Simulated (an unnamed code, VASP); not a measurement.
# Two plane-wave programs on CsMoPd

```
Cs Mo Pd
1.0
     3.61182    0.00000    0.00000
     0.00000    3.61182    0.00000
     0.00000    0.00000   13.30392
Cs Mo Pd
2 2 2
Direct
  0.50000 0.00000 0.22730
  0.00000 0.50000 0.77270
  0.50000 0.00000 0.50964
  0.00000 0.50000 0.49036
  0.00000 0.00000 0.00000
  0.50000 0.50000 0.00000
```

Alike in both runs: functional PBE; k mesh 10 × 10 × 4; occupations gaussian, width 0.1 eV; no spin polarisation.

The unnamed code relaxed the structure, and its values are those at the end. VASP's run is a single point on that final structure, the one shown.

|  | VASP | unnamed code |
| --- | --- | --- |
| version | VASP 6.6.1 | unnamed code |
| potentials or method | VASP PAW PBE potentials, release 64 (Cs_sv, Mo_sv, Pd) | scalar-relativistic, plane waves, PAW |
| plane-wave cutoff (eV) | 520 | 420 |
| valence electrons in the cell | 66 | 82 |

```csv
,VASP,unnamed code,unnamed code less VASP
gap on the k mesh at the Fermi level (eV),none,none,-
pressure (GPa),0.1,0.0,-0.08
rms of the force components (eV/Å),0.007,0.000,-0.0072
```

A gap of «none» marks a metal or a gap that the smearing closes. VASP's potentials hold 66 valence electrons a cell and the unnamed code's 82, so a difference there can come from the potentials and not from the codes.

Spin-orbit coupling is off throughout.

Cost of the runs:

|  | unnamed code | VASP |
| --- | --- | --- |
| wall time | 96 s | not given |
| run on | 1 thread | 1 core |
| processor | AMD EPYC 9R45 (Zen 5) | Intel Xeon 8259CL |
| launch command | `dft run input.yaml --threads 1 --pin off --max-ram 2560MiB --backend cpu --events-out ev --progress --plain --runs-dir out` | `mpirun -np 1 vasp_std > vasp.out` |

Each run was timed once on a shared host, so it is rough. The unnamed code's time covers its whole relaxation, of 7 steps. The unnamed code was a development build. These times show the scale of the cost.
